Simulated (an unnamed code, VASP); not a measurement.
One calculation of Br, two programs

```
Br
1.0
     3.36325   -2.32255    0.00000
     3.36325    2.32255    0.00000
     0.00000    0.00000    8.70230
Br
4
Direct
  0.36510 0.63490 0.39010
  0.13490 0.86510 0.89010
  0.63490 0.36510 0.60990
  0.86510 0.13490 0.10990
```

Alike in both runs: task relaxation of cell and atoms; functional PBE; k mesh 7 × 7 × 3; occupations fermi-dirac, width 0.05 eV; no spin polarisation.

|  | VASP | unnamed code |
| --- | --- | --- |
| version | VASP 6.6.1 | unnamed code |
| potentials or method | VASP PAW PBE potentials, release 64 (Br) | unnamed-code PAW |
| plane-wave cutoff (eV) | 600 | 420 |
| valence electrons in the cell | 28 | 28 |

The unnamed code gave:

* gap on the k mesh at the Fermi level, each at its own relaxed structure (eV): 1.37
* relaxed volume (Å³/atom): 40.19
* relaxed cell length with the largest relative difference (Å): 4.819

Question: What did VASP give for the same quantities?

Answer: gap on the k mesh at the Fermi level, each at its own relaxed structure (eV): 1.36; relaxed volume (Å³/atom): 39.11; relaxed cell length with the largest relative difference (Å): 4.724.

Noted on VASP's run: the volume moved by over 15 %. Noted on the unnamed code's run: the volume moved by over 15 %; odd divisions of the mesh miss points on the zone boundary, where band edges often lie, so the gap on the mesh can be too wide; the plane-wave basis is chosen anew once the cell has moved, so the energies of steps on either side of that aren't comparable.

How long it took:

|  | VASP | unnamed code |
| --- | --- | --- |
| wall time | not given | 54 s |
| run on | 1 core | 2 threads |
| processor | AMD EPYC 7R43 (Zen 3) | Arm Neoverse V1 |
| launch command | `mpirun -np 1 vasp_std > vasp.out` | `dft run input.yaml --threads 2 --pin off --max-ram 5632MiB --backend cpu --events-out ev --progress --plain --runs-dir out` |

Each run was timed once on a host shared with other jobs, which can slow it. The unnamed code's time covers its whole relaxation, of 16 steps. The unnamed code was a development build.
